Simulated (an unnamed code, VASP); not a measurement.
Two plane-wave programs on SiC

```
Si C
1.0
    -3.09177    0.00000    0.00000
     1.54588   -2.67755    0.00000
    -3.86455    2.23120   10.14804
Si C
4 4
Direct
  0.91167 0.08833 0.90603
  0.32832 0.67168 0.40603
  0.20331 0.79669 0.15603
  0.78666 0.21334 0.65603
  0.58836 0.41164 0.09397
  0.17171 0.82829 0.59397
  0.04670 0.95330 0.34397
  0.63005 0.36995 0.84397
```

Alike in both runs: task single point; functional PBE; k mesh 10 × 10 × 3; occupations gaussian, width 0.05 eV; no spin polarisation.

|  | VASP | unnamed code |
| --- | --- | --- |
| version | VASP 6.6.1 | unnamed code |
| potentials or method | VASP PAW PBE potentials, release 64 (Si, C) | scalar-relativistic, plane waves, PAW |
| plane-wave cutoff (eV) | 520 | 420 |
| valence electrons in the cell | 32 | 32 |

|  | VASP | unnamed code | unnamed code less VASP |
| --- | --- | --- | --- |
| gap on the k mesh at the Fermi level (eV) | 1.73 | 1.74 | +0.004 |
| least direct gap on the mesh (eV) | 3.02 | 3.03 | +0.005 |
| pressure (GPa) | -0.8 | -0.7 | +0.04 |
| traceless stress, the component that is largest in VASP (GPa) | -10.38 | -10.36 | +0.020 |
| rms of the force components (eV/Å) | 0.623 | 0.623 | 0.0000 |

Atom by atom the forces differ by 0.003 eV/Å (rms over components).

Time and hardware:

|  | VASP | unnamed code |
| --- | --- | --- |
| wall time | not given | 3.7 s |
| run on | 1 core | 2 threads |
| processor | Intel Xeon 6975P-C (Granite Rapids) | Intel Xeon 6975P-C (Granite Rapids) |
| launch command | `mpirun -np 1 vasp_std > vasp.out` | `dft run input.yaml --threads 2 --pin off --max-ram 5120MiB --backend cpu --events-out ev --progress --plain --runs-dir out` |

Each run was timed once on a host shared with other jobs, which can slow it. A time includes anything else that the run computed. The unnamed code was a development build. These times show the scale of the cost.
